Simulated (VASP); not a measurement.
Al5TlCl2:

```
Al Tl Cl
1.0
     5.96894    0.00000    0.00000
     0.00000    5.96894    0.00000
     0.00000    0.00000    5.56366
Al Tl Cl
5 1 2
Cartesian
  4.7937 4.7937 3.8317
  1.1753 1.1753 3.8317
  1.1753 4.7937 3.8317
  4.7937 1.1753 3.8317
  2.9845 2.9845 2.4840
  2.9845 2.9845 4.7950
  2.9845 0.0000 3.7480
  0.0000 2.9845 3.7480
```

The cell was generated, and may not be a known phase.

- Program: VASP 6.6.1
- Task: relaxation of cell and atoms
- Functional: PBE
- Potentials or basis: VASP PAW PBE potentials, release 64 (Al, Tl_d, Cl)
- Cutoff: 600 eV
- k mesh: 4 × 4 × 4
- Occupations: gaussian, width 0.1 eV
- Spin: no spin polarisation

At the start: pressure 25.7 GPa; volume 24.78 Å³/atom.

Where does the relaxation end?

Over 90 steps the energy falls by 1299.6 meV/atom and the volume is 30.36 Å³/atom (+22.5 %); space group P4mm (No. 99, to 0.1 Å) before and after.

Step by step:
```csv
step,energy change (eV),largest force (eV/Å),pressure (GPa),volume (Å³)
1,0.0000,5.5201,25.71,198.22
4,-7.6842,0.3956,-0.82,303.84
7,-7.8467,0.7162,-0.45,287.57
10,-7.9027,0.2531,0.02,274.37
13,-7.9506,0.3402,0.31,272.33
16,-8.0882,0.8925,-0.26,290.41
19,-8.2267,0.1834,-0.47,298.39
22,-8.2850,0.2282,0.12,285.25
25,-8.4700,0.3909,-0.41,278.78
28,-8.5978,1.2421,-0.90,269.97
31,-8.5857,1.1227,-0.71,258.09
34,-8.8041,0.7405,-0.79,260.47
37,-9.1665,0.9750,0.78,245.03
40,-9.7232,0.3676,-0.15,251.64
43,-9.8159,0.4047,0.10,244.25
46,-9.9953,0.4717,0.56,230.63
49,-10.0980,0.3285,-0.88,233.77
52,-10.1586,0.1592,0.12,223.19
55,-10.1671,0.2139,-0.06,224.01
58,-10.1867,0.1935,-0.47,226.79
61,-10.2029,0.1130,0.15,223.20
64,-10.2129,0.1340,0.11,225.09
67,-10.2341,0.2313,-0.67,237.40
70,-10.2363,0.3084,-0.83,240.13
73,-10.2469,0.3731,-0.94,243.09
76,-10.2589,0.4740,-1.18,248.85
79,-10.3320,0.4147,-0.85,251.58
82,-10.3871,0.2003,-0.17,244.92
85,-10.3933,0.0934,0.16,241.69
88,-10.3961,0.0576,-0.04,243.22
90,-10.3972,0.0293,0.04,242.88
```

Final structure:
```
CELL_PARAMETERS angstrom
6.06694 0.00000 0.00000
0.00000 6.06694 0.00000
0.00000 0.00000 6.59850
ATOMIC_POSITIONS crystal
Al 0.77445 0.77445 0.56343
Al 0.22555 0.22555 0.56343
Al 0.22555 0.77445 0.56343
Al 0.77445 0.22555 0.56343
Al 0.50000 0.50000 0.40330
Tl 0.50000 0.50000 0.96424
Cl 0.50000 0.00000 0.89456
Cl 0.00000 0.50000 0.89456
```

Caveat: the volume moved by over 15 % at a fixed basis, so the end points are rough.

Time and hardware: the PBE cell relaxation behind this (8 atoms in its input) needed 92 min on one MPI rank of Intel Xeon Platinum 8488C (Sapphire Rapids). Command: `mpirun -np 1 vasp_std > vasp.out`. The host was shared with other jobs.
